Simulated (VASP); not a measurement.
Input of a VASP 6.6.1 run:

Contents of INCAR:

```
  PREC = Accurate
  ENCUT = 520
  EDIFF = 1E-7
  ISMEAR = 0
  SIGMA = 0.1
  LREAL = F
  LASPH = T
  NELM = 100
  ALGO = Normal
  ISIF = 2
  LWAVE = F
  LCHARG = F
  GGA = PE
  NBANDS = 34
```

Contents of KPOINTS:

```
regular mesh
0
Gamma
  12 12 12
```

The input POSCAR:

```
Ga2SnO2
1.0
   -1.7857732638      1.7857732638      6.5592652591
    1.7857732638     -1.7857732638      6.5592652591
    1.7857732638      1.7857732638     -6.5592652591
Ga Sn O
2 1 2
Direct
    0.3222540949      0.3222540949      0.0000000000
    0.6777459051      0.6777459051      0.0000000000
    0.0000000000      0.0000000000      0.0000000000
    0.7500000000      0.2500000000      0.5000000000
    0.2500000000      0.7500000000      0.5000000000
```

Potentials or basis: VASP PAW PBE potentials, release 64 (Ga_d, Sn_d, O).

The run is started by

```bash
$ cat potpaw_PBE.64/Ga_d/POTCAR potpaw_PBE.64/Sn_d/POTCAR potpaw_PBE.64/O/POTCAR > POTCAR
$ mpirun -np 1 vasp_std > vasp.out
```

Q: Estimate the largest force.

A: 0.085 eV/Å.

Q: Estimate the band gap on the k mesh.

A: Zero (bands 26 and 27 overlap by 2.77 eV).

Q: What does it give for the pressure?

A: 0.4 GPa.

Stress tensor (GPa, compression positive):
```
0.47 0.00 0.00
0.00 0.47 0.00
0.00 0.00 0.21
```

Caveat: spin-orbit coupling is left out, which moves the levels of the heavy elements.

The PBE single point behind this (5 atoms in its input) needed 17 min of wall time on one MPI rank of AMD EPYC 9R45 (Zen 5). The host was shared with other jobs.
